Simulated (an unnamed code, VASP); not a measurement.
One calculation of BaTiO3, two programs

File POSCAR:

```
BaTiO3
1.0
    4.0950226294      0.0000000000      0.0000000000
    0.0000000000      2.9135386489      2.7768070593
    0.0000000000     -2.9135386489      2.7768070593
Ba Ti O
1 1 3
Direct
    0.0000000000      0.0044061011      0.0044061011
    0.5000000000      0.5135753575      0.5135753575
    0.0000000000      0.4947134013      0.4947134013
    0.5000000000      0.4954342957      0.9880908444
    0.5000000000      0.9880908444      0.4954342957
```

Contents of INCAR.step1:

```
  PREC = Accurate
  ENCUT = 520
  ISMEAR = 0
  SIGMA = 0.05
  LREAL = F
  LASPH = T
  NELM = 150
  LMAXMIX = 4
  LDAU = T
  LDAUTYPE = 2
  LDAUL = -1 2 -1
  LDAUU = 0 4 0
  LDAUJ = 0 0 0
  NBANDS = 28
  GGA = PE
  ALGO = Normal
  EDIFF = 1E-4
  LWAVE = T
  LCHARG = F
```

INCAR.step2

```
  PREC = Accurate
  ENCUT = 520
  EDIFF = 1E-6
  ISMEAR = 0
  SIGMA = 0.05
  LREAL = F
  LASPH = T
  NELM = 150
  ALGO = Normal
  ISIF = 2
  LWAVE = F
  LCHARG = F
  LMAXMIX = 4
  LDAU = T
  LDAUTYPE = 2
  LDAUL = -1 2 -1
  LDAUU = 0 4 0
  LDAUJ = 0 0 0
  LDAUPRINT = 1
  METAGGA = R2SCAN
  LMIXTAU = T
  NBANDS = 28
  ISTART = 1
```

The input KPOINTS:

```
regular mesh
0
Gamma
  6 6 6
```

Input for the unnamed code:

```yaml
crystal:
  lattice:
    - [4.0950226294, 0.0, 0.0]
    - [0.0, 2.9135386489, 2.7768070593]
    - [0.0, -2.9135386489, 2.7768070593]
  atoms:
    - { symbol: Ba, position: [0.0, 0.0044061011, 0.0044061011] }
    - { symbol: Ti, position: [0.5, 0.5135753575, 0.5135753575] }
    - { symbol: O, position: [0.0, 0.4947134013, 0.4947134013] }
    - { symbol: O, position: [0.5, 0.4954342957, 0.9880908444] }
    - { symbol: O, position: [0.5, 0.9880908444, 0.4954342957] }
basis:
  ecutwfc: 500
kpoints:
  mp_grid: { grid: [6, 6, 6] }
hamiltonian:
  xc: r2scan
  hubbard: { sites: [{ species: Ti, l: d, u_eff: 4.0 }] }
scf:
  occupations: { method: gaussian, width: 0.05 }
output:
  forces: true
  stress: true
  eigenvalues: true
```

Change from the starting cell: strain +0.025 along x and y, -0.025 along z, atoms carried along.

Alike in both runs: task single point; functional r2SCAN; k mesh 6 × 6 × 6; occupations gaussian, width 0.05 eV; no spin polarisation; Hubbard terms Ti d U = 4.0 eV.

|  | VASP | unnamed code |
| --- | --- | --- |
| version | VASP 6.6.1 | unnamed code |
| potentials or method | VASP PAW PBE potentials, release 64 (Ba_sv, Ti_sv, O) | scalar-relativistic, plane waves, PAW |
| plane-wave cutoff (eV) | 520 | 500 |
| valence electrons in the cell | 40 | 40 |

```tsv
	VASP	unnamed code	unnamed code less VASP
gap on the k mesh at the Fermi level (eV)	2.65	2.67	+0.022
least direct gap on the mesh (eV)	2.88	2.88	0.000
pressure (GPa)	-0.3	-3.9	-3.54
traceless stress, the component that is largest in VASP (GPa)	7.85	7.55	-0.304
rms of the force components (eV/Å)	0.175	0.042	-0.1333
```

VASP's potentials were made for PBE, not for r2SCAN. The programs project onto different local orbitals, so the same U acts differently, and such runs can settle in different states. Atom by atom the forces differ by 0.190 eV/Å (rms over components).

Spin-orbit coupling is off throughout.

Cost of the runs:

- unnamed code: 5.9 s of wall time on 2 threads of an AMD EPYC 9R45 (Zen 5), started by `dft run input.yaml --threads 2 --pin off --max-ram 5120MiB --backend cpu --events-out ev --progress --plain --runs-dir out`.

Each run was timed once on a host shared with other jobs, which can slow it. A time includes anything else that the run computed. The unnamed code was a development build. These times show the scale of the cost.
